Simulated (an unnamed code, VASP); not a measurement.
WSe2: VASP beside the unnamed code

```
W Se
1.0
     3.27900    0.00000    0.00000
    -1.63950    2.83969    0.00000
     0.00000    0.00000   12.92662
W Se
2 4
Direct
  0.33333 0.66667 0.25000
  0.66667 0.33333 0.75000
  0.33333 0.66667 0.62100
  0.66667 0.33333 0.12100
  0.33333 0.66667 0.87900
  0.66667 0.33333 0.37900
```

Change from the starting cell: volume scaled by 0.99, crystal datasets.

Alike in both runs: task electric field gradients; functional PBEsol; k mesh 11 × 11 × 3; occupations fermi-dirac, width 0.08 eV; no spin polarisation.

|  | VASP | unnamed code |
| --- | --- | --- |
| version | VASP 6.6.1 | unnamed code |
| potentials or method | VASP PAW PBE potentials, release 64 (W_sv, Se), cutoff 520 eV | all-electron PAW with datasets made for the crystal, scalar-relativistic |

VASP gave:

- pressure (GPa): 0.6
- traceless stress, the component that is largest in VASP (GPa): 0.99
- rms of the force components (eV/Å): 0.046
- size of Vzz on the site where it differs most (V/Å²): 154.3

Question: Estimate the unnamed code's values.

Answer: Pressure (GPa): 0.2; traceless stress, the component that is largest in VASP (GPa): 0.89; rms of the force components (eV/Å): 0.019; size of Vzz on the site where it differs most (V/Å²): 166.8.

VASP's potentials were made for PBE, not for PBEsol. Atom by atom the forces differ by 0.027 eV/Å (rms over components). The unnamed code ran all-electron here, and VASP with PAW potentials.

Spin-orbit coupling is off throughout.

Time and hardware:

|  | VASP | unnamed code |
| --- | --- | --- |
| wall time | not given | 19 s |
| run on | 1 core | 2 threads |
| processor | Intel Xeon Platinum 8259CL (Skylake/Cascade Lake) | Intel Xeon Platinum 8488C (Sapphire Rapids) |
| launch command | `mpirun -np 1 vasp_std > vasp.out` | `dft run input.yaml --threads 2 --pin off --max-ram 8192MiB --backend cpu --events-out ev --progress --plain --runs-dir out` |

Each run was timed once on a host shared with other jobs, which can slow it. A run may also have computed things that aren't shown. The unnamed code was a development build.
